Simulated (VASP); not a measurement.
Here is a VASP 6.6.1 calculation.

File INCAR:

```
PREC = Accurate ; ENCUT = 1010
EDIFF = 1E-6 ; ISMEAR = 0
SIGMA = 0.02 ; LREAL = F
LASPH = T ; NELM = 120
ALGO = Normal ; ISIF = 2
LWAVE = F ; LCHARG = F
LDIPOL = T ; IDIPOL = 3
DIPOL = 0.5 0.5 0.498 ; GGA = PE
IVDW = 12 ; NBANDS = 19
GGA_COMPAT = F ; NELMDL = -8
```

The input KPOINTS:

```
regular mesh
0
Gamma
  9 9 1
```

File POSCAR:

```
BPF2
1.0
    3.2795672640      0.0000000000      0.0000000000
   -1.6397836320      2.8401885641      0.0000000000
    0.0000000000      0.0000000000     32.0000000000
B P F
1 1 2
Direct
    0.3333333333      0.6666666667      0.5097201517
    0.6666666667      0.3333333333      0.4901146376
    0.3333333333      0.6666666667      0.5530264581
    0.6666666667      0.3333333333      0.4399512526
```

Potentials or basis: VASP PAW PBE potentials, release 64 (B_h, P, F_h).

The run is started by

```bash
$ cat potpaw_PBE.64/B_h/POTCAR potpaw_PBE.64/P/POTCAR potpaw_PBE.64/F_h/POTCAR > POTCAR
$ mpirun -np 1 vasp_std > vasp.out
```

(1) Predict the largest force.

(2) Predict the dispersion energy per atom.

(3) Predict the band gap on the k mesh.

## Answers

(1) 0.092 eV/Å.

(2) -0.099 eV.

(3) 0.92 eV.

Cost: the PBE+D3(BJ) single point behind this (4 atoms in its input) took 6.4 min of wall time on one MPI rank of Intel Xeon Platinum 8259CL (Skylake/Cascade Lake). The host was shared, so the time is rough.
